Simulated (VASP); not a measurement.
# Be3PdCl3 (Pm-3m) in VASP: notebook, part 2 of 2

VASP 6.6.1.

## 3. Single point, PBE

This run uses another cell than the first one, of 17.30 Å³/atom.

The input, INCAR:

```
  PREC = Accurate
  ENCUT = 600
  EDIFF = 1E-6
  ISMEAR = 0
  SIGMA = 0.1
  LREAL = F
  LASPH = T
  NELM = 120
  ALGO = Normal
  ISIF = 2
  LWAVE = F
  LCHARG = T
  GGA = PE
  LELF = T
  LVHAR = T
  NBANDS = 28
  GGA_COMPAT = F
```

The input, KPOINTS:

```
Automatic mesh
0
Gamma
  4 4 4
```

The input, POSCAR:

```
Be3PdCl3
1.0
    4.9469794673      0.0000000000      0.0000000000
    0.0000000000      4.9469794673      0.0000000000
    0.0000000000      0.0000000000      4.9469794673
Be Pd Cl
3 1 3
Direct
    0.5000000000      0.0000000000      0.0000000000
    0.0000000000      0.5000000000      0.0000000000
    0.0000000000      0.0000000000      0.5000000000
    0.0000000000      0.0000000000      0.0000000000
    0.0000000000      0.5000000000      0.5000000000
    0.5000000000      0.0000000000      0.5000000000
    0.5000000000      0.5000000000      0.0000000000
```

Potentials or basis: VASP PAW PBE potentials, release 64 (Be, Pd, Cl).

Run with:

```console
$ cat potpaw_PBE.64/Be/POTCAR potpaw_PBE.64/Pd/POTCAR potpaw_PBE.64/Cl/POTCAR > POTCAR
$ mpirun -np 1 vasp_std > vasp.out
```

OUTCAR:

```text
PREC = Accurate
   ENCUT = 600
   EDIFF = 1E-6
   ISMEAR = 0
   LREAL = F
   LASPH = T
   NELM = 120
   ISIF = 2
   GGA = PE

 ion  position               nearest neighbor table
   1  0.500  0.000  0.000-   4 2.47   6 2.47   7 2.47   6 2.47   7 2.47   4 2.47
   2  0.000  0.500  0.000-   4 2.47   5 2.47   7 2.47   5 2.47   4 2.47   7 2.47
   3  0.000  0.000  0.500-   4 2.47   5 2.47   6 2.47   4 2.47   5 2.47   6 2.47
   4  0.000  0.000  0.000-   1 2.47   2 2.47   3 2.47   3 2.47   2 2.47   1 2.47
   5  0.000  0.500  0.500-   2 2.47   3 2.47   2 2.47   3 2.47
   6  0.500  0.000  0.500-   1 2.47   3 2.47   1 2.47   3 2.47
   7  0.500  0.500  0.000-   1 2.47   2 2.47   1 2.47   2 2.47

  LATTYP: Found a simple cubic cell.
 ALAT       =     4.9469794673

  Lattice vectors:

 A1 = (   4.9469794673,   0.0000000000,   0.0000000000)
 A2 = (   0.0000000000,   4.9469794673,   0.0000000000)
 A3 = (   0.0000000000,   0.0000000000,   4.9469794673)

Analysis of symmetry for initial positions (statically):
=====================================================================
 Subroutine PRICEL returns:
 Original cell was already a primitive cell.

 Routine SETGRP: Setting up the symmetry group for a
 simple cubic supercell.

 Subroutine GETGRP returns: Found 48 space group operations
 (whereof 48 operations were pure point group operations)
 out of a pool of 48 trial point group operations.

The static configuration has the point symmetry O_h .

Analysis of symmetry for dynamics (positions and initial velocities):
=====================================================================
 Subroutine PRICEL returns:
 Original cell was already a primitive cell.

 Routine SETGRP: Setting up the symmetry group for a
 simple cubic supercell.

 Subroutine GETGRP returns: Found 48 space group operations
 (whereof 48 operations were pure point group operations)
 out of a pool of 48 trial point group operations.

The dynamic configuration has the point symmetry O_h .

 Subroutine INISYM returns: Found 48 space group operations
 (whereof 48 operations are pure point group operations),
 and found     1 'primitive' translations

----------------------------------------------------------------------------------------

                                     Primitive cell

  volume of cell :     121.0655

  direct lattice vectors                    reciprocal lattice vectors
     4.946979467  0.000000000  0.000000000     0.202143552  0.000000000  0.000000000
     0.000000000  4.946979467  0.000000000     0.000000000  0.202143552  0.000000000
     0.000000000  0.000000000  4.946979467     0.000000000  0.000000000  0.202143552

  length of vectors
     4.946979467  4.946979467  4.946979467     0.202143552  0.202143552  0.202143552

  position of ions in fractional coordinates (direct lattice)
     0.500000000  0.000000000  0.000000000
     0.000000000  0.500000000  0.000000000
     0.000000000  0.000000000  0.500000000
     0.000000000  0.000000000  0.000000000
     0.000000000  0.500000000  0.500000000
     0.500000000  0.000000000  0.500000000
     0.500000000  0.500000000  0.000000000

  ion indices of the primitive-cell ions
   primitive index   ion index
                 1           1
                 2           2
                 3           3
                 4           4
[... 37 lines left out ...]
  0.500000  0.500000  0.000000      3.000000
  0.250000  0.250000  0.250000      8.000000
  0.500000  0.250000  0.250000     12.000000
  0.500000  0.500000  0.250000      6.000000
  0.500000  0.500000  0.500000      1.000000
   k-points           NKPTS =     10   k-points in BZ     NKDIM =     10   number of bands    NBANDS=     28
   number of dos      NEDOS =    301   number of ions     NIONS =      7
   total plane-waves  NPLWV =  64000
   dimension x,y,z NGX =    40 NGY =   40 NGZ =   40
   dimension x,y,z NGXF=    80 NGYF=   80 NGZF=   80
   ions per type =               3   1   3
   NGX,Y,Z   is equivalent  to a cutoff of  13.44, 13.44, 13.44 a.u.
   NGXF,Y,Z  is equivalent  to a cutoff of  26.88, 26.88, 26.88 a.u.
 SYSTEM =  unknown system
   PREC   = accura    normal or accurate (medium, high low for compatibility)
   ISTART =      0    job   : 0-new  1-cont  2-samecut
   ICHARG =      2    charge: 1-file 2-atom 10-const
   ISPIN  =      1    spin polarized calculation?
   LNONCOLLINEAR =      F non collinear calculations
   LSORBIT =      F    spin-orbit coupling
   LASPH  =      T    aspherical Exc in radial PAW
   ENCUT  =  600.0 eV  44.10 Ry    6.64 a.u.   9.88  9.88  9.88*2*pi/ulx,y,z
   NELM   =    120;   NELMIN=  2; NELMDL= -5     # of ELM steps
   EDIFF  = 0.1E-05   stopping-criterion for ELM
   LREAL  =      F    real-space projection
   EDIFFG = 0.1E-04   stopping-criterion for IOM
   NSW    =      0    number of steps for IOM
   IBRION =     -1    ionic relax: 0-MD 1-quasi-New 2-CG
   NFREE  =      0    steps in history (QN), initial steepest desc. (CG)
   ISIF   =      2    stress and relaxation
   ISYM   =      2    0-nonsym 1-usesym 2-fastsym
   POTIM  = 0.5000    time-step for ionic-motion
   TEBEG  =    0.0;   TEEND  =   0.0 temperature during run
   PSTRESS=    0.0 pullay stress
   NELECT =      37.0000    total number of electrons
   NUPDOWN=      -1.0000    fix difference up-down
   EMIN   =  10.00;   EMAX   =-10.00  energy-range for DOS
   EFERMI =   0.00;   METHOD = LEGACY
   ISMEAR =     0;   SIGMA  =   0.10  broadening in eV -4-tet -1-fermi 0-gaus
   EFERMI_NEDOS =   21; number of points for ismear=-14 and -15
   IALGO  =     38    algorithm
   IMIX   =      4    mixing-type and parameters
     AMIX     =   0.40;   BMIX     =  1.00
     AMIX_MAG =   1.60;   BMIX_MAG =  1.00
  volume/ion in A,a.u.               =      17.30       116.71
  Fermi-wavevector in a.u.,A,eV,Ry     =   1.102729  2.083855 16.544825  1.216010
  Thomas-Fermi vector in A             =   2.239176
   LORBIT       =      0    0 simple, 1 ext, 2 COOP (PROOUT), +10 PAW based schemes
   GGA     = PE    functional components
   LHFCALC =     F    Hartree Fock is set to
   AEXX    =    0.0000 exact exchange contribution
   IVDW    =     0    specifies the selected vdW correction
   LEPSILON=     F    determine dielectric tensor
   LRPA    =     F    only Hartree local field effects (RPA)
 non-spin polarized calculation
 Gauss-broadening in eV      SIGMA  =   0.10
  energy-cutoff  :      600.00
  volume of cell :      121.07
 maximum number of plane-waves:      4076
 NGX is ok and might be reduce to    40
   NGX = 19   NGY = 19   NGZ = 19

 number of electron      36.9999993 magnetization

 Free energy of the ion-electron system (eV)
  ---------------------------------------------------
  ext. energy  EPLUGINS =         0.00000000
  ---------------------------------------------------
  free energy    TOTEN  =       -22.97437843 eV

  energy without entropy =      -22.95740033  energy(sigma->0) =      -22.96588938

 E-fermi :   4.8333     XC(G=0):  -9.5408

 val. band max:        4.8275589898   @ k =   0.2500   0.2500   0.0000
 cond. band min:       4.8562695659   @ k =   0.2500   0.0000   0.0000
 fundamental gap:      0.0287105760
 Fermi energy:         4.8333021690

 k-point     1 :       0.0000    0.0000    0.0000
  band No.  band energies     occupation
      1     -12.2585      2.00000
      2     -11.3629      2.00000
      3     -11.3629      2.00000
      4      -1.7355      2.00000
      5      -1.7355      2.00000
      6      -1.7355      2.00000
[... 299 lines left out ...]
     27       8.1048      0.00000
     28      11.3190      0.00000

------------------------ aborting loop because EDIFF is reached ----------------------------------------

  FORCE on cell =-STRESS in cart. coord.  units (eV):
  Direction    XX          YY          ZZ          XY          YZ          ZX
  --------------------------------------------------------------------------------------
  -------------------------------------------------------------------------------------
  Total       -4.7984218     -4.7984218     -4.7984218      0.0000000      0.0000000     -0.0000000
  in kB      -63.5021868    -63.5021868    -63.5021868      0.0000000      0.0000000     -0.0000000
  external PRESSURE =     -63.5021868 kB  Pullay stress =       0.0000000 kB

 VOLUME and BASIS-vectors are now :
 -----------------------------------------------------------------------------
  energy-cutoff  :      600.00
  volume of cell :      121.07
      direct lattice vectors                 reciprocal lattice vectors
     4.946979467  0.000000000  0.000000000     0.202143552  0.000000000  0.000000000
     0.000000000  4.946979467  0.000000000     0.000000000  0.202143552  0.000000000
     0.000000000  0.000000000  4.946979467     0.000000000  0.000000000  0.202143552

 POSITION                                       TOTAL-FORCE (eV/Angst)
 -----------------------------------------------------------------------------------
      2.47349      0.00000      0.00000         0.000000      0.000000      0.000000
      0.00000      2.47349      0.00000         0.000000      0.000000      0.000000
      0.00000      0.00000      2.47349         0.000000      0.000000      0.000000
      0.00000      0.00000      0.00000         0.000000      0.000000      0.000000
      0.00000      2.47349      2.47349         0.000000      0.000000      0.000000
      2.47349      0.00000      2.47349         0.000000      0.000000      0.000000
      2.47349      2.47349      0.00000         0.000000      0.000000      0.000000
 -----------------------------------------------------------------------------------
    total drift:                                0.000000      0.000000     -0.000000

  FREE ENERGIE OF THE ION-ELECTRON SYSTEM (eV)
  ---------------------------------------------------
  free  energy   TOTEN  =       -22.9743784297 eV

  energy  without entropy=      -22.9574003293  energy(sigma->0) =      -22.96588938
```

It took 17 s on 1 thread of Intel Xeon 6975P-C (Granite Rapids), shared host; peak memory 0.25 GiB.

What came out:

```yaml
Free_energy: -22.9744 eV
Pressure: -6.4 GPa
Band_gap_on_the_k_mesh: zero (an odd number of electrons rules out a gap without spin polarisation)
```

Levels at points of the mesh, in eV from the Fermi level:
| k point | band 14 | band 15 | band 16 | band 17 | band 18 | band 19 | band 20 | band 21 | band 22 | band 23 |
| --- | --- | --- | --- | --- | --- | --- | --- | --- | --- | --- |
| (0.00, 0.00, 0.00) | -3.39 | -3.39 | -2.82 | -2.82 | -2.82 | 1.49 | 1.49 | 1.85 | 1.85 | 1.85 |
| (0.50, 0.00, 0.00) | -2.86 | -2.80 | -2.38 | -2.38 | -1.52 | -1.27 | 0.97 | 0.97 | 2.96 | 3.27 |
| (0.50, 0.50, 0.00) | -3.11 | -2.82 | -2.37 | -2.37 | -1.46 | 0.08 | 0.77 | 0.77 | 2.77 | 2.77 |
| (0.50, 0.50, 0.50) | -3.03 | -3.03 | -2.94 | -2.94 | -2.94 | 2.52 | 2.52 | 2.52 | 3.08 | 3.08 |

Caveat: the cell stands under tension; an odd number of electrons without spin polarisation forces a metal; a magnetic or distorted state may lie lower.

## 4. Relaxation of cell and atoms, PBE

This run uses another cell than the first one, of 17.30 Å³/atom.

The input, INCAR:

```
SYSTEM = Be3PdCl3
PREC = Accurate
ENCUT = 600
EDIFF = 1E-7
ISMEAR = 0
SIGMA = 0.1
LREAL = .FALSE.
LASPH = .TRUE.
NELM = 120
ALGO = Normal
ISIF = 3
LWAVE = .FALSE.
LCHARG = .FALSE.
GGA = PE
IBRION = 2
NSW = 90
EDIFFG = -0.04
GGA_COMPAT = .FALSE.
NELMIN = 4
```

The input, KPOINTS:

```
regular mesh
0
G
  4 4 4
  0 0 0
```

POSCAR is that of step 3.

Run with:

```console
$ cat potpaw_PBE.64/Be/POTCAR potpaw_PBE.64/Pd/POTCAR potpaw_PBE.64/Cl/POTCAR > POTCAR
$ mpirun -np 1 vasp_std > vasp.out
```

Run time: 45 s. Hardware: 1 thread of Intel Xeon 6975P-C (Granite Rapids), shared host; peak memory 0.26 GiB.

The run converged. Its results:

- Free energy: -23.2761 eV
- Relaxed volume: 15.37 Å³/atom
- Relaxed cell: a = 4.756 Å, b = 4.756 Å, c = 4.756 Å, α = 90.00°, β = 90.00°, γ = 90.00°
- Space group after relaxing (to 0.1 Å): Pm-3m (No. 221)
- Energy gained by relaxing: 43.1 meV/atom
- Ionic steps: 3
- Pressure after relaxing: 0.0 GPa
- Band gap on the k mesh: zero (an odd number of electrons rules out a gap without spin polarisation)

Step by step:
| step | energy change (eV) | largest force (eV/Å) | pressure (GPa) | volume (Å³) |
| --- | --- | --- | --- | --- |
| 1 | 0.0000 | 0.0000 | -6.34 | 121.07 |
| 2 | -0.2942 | 0.0000 | -1.23 | 109.46 |
| 3 | -0.3017 | 0.0000 | -0.04 | 107.59 |

Final structure:
```
Be Pd Cl
1.0
     4.75611    0.00000    0.00000
     0.00000    4.75611    0.00000
     0.00000    0.00000    4.75611
Be Pd Cl
3 1 3
Direct
  0.50000 0.00000 0.00000
  0.00000 0.50000 0.00000
  0.00000 0.00000 0.50000
  0.00000 0.00000 0.00000
  0.00000 0.50000 0.50000
  0.50000 0.00000 0.50000
  0.50000 0.50000 0.00000
```

Levels at points of the mesh, in eV from the Fermi level:
```tsv
k point	band 15	band 16	band 17	band 18	band 19	band 20	band 21	band 22
(0.00, 0.00, 0.00)	-3.67	-3.22	-3.22	-3.22	1.77	1.77	1.97	1.97
(0.50, 0.00, 0.00)	-3.11	-2.62	-2.62	-1.45	-1.21	0.88	0.88	2.91
(0.50, 0.50, 0.00)	-3.18	-2.62	-2.62	-1.52	-0.22	1.09	1.09	2.72
(0.50, 0.50, 0.50)	-3.32	-3.32	-3.25	-3.25	2.91	2.91	3.10	3.10
```

Caveat: an odd number of electrons without spin polarisation forces a metal; a magnetic or distorted state may lie lower.

## 5. The runs side by side

```csv
task,cell,gap on the mesh (eV),pressure (GPa)
single point,"a = 4.758 Å, 7 atoms",none,-0.2
single point,"a = 4.947 Å, 7 atoms",none,-6.4
relaxation of cell and atoms,"relaxed from a = 4.947 Å, 7 atoms",none,0.0
```

Alike in all rows: level PBE; potentials or basis VASP PAW PBE potentials, release 64 (Be, Pd, Cl); no spin polarisation; k mesh 4 × 4 × 4; cutoff (eV) 600; smearing gaussian 0.1 eV.

Caveats: an odd number of electrons without spin polarisation forces a metal; a magnetic or distorted state may lie lower; the cell stands under tension (at least some runs).

Total energies depend on the potentials used, so only differences within one code and one set of settings carry meaning.
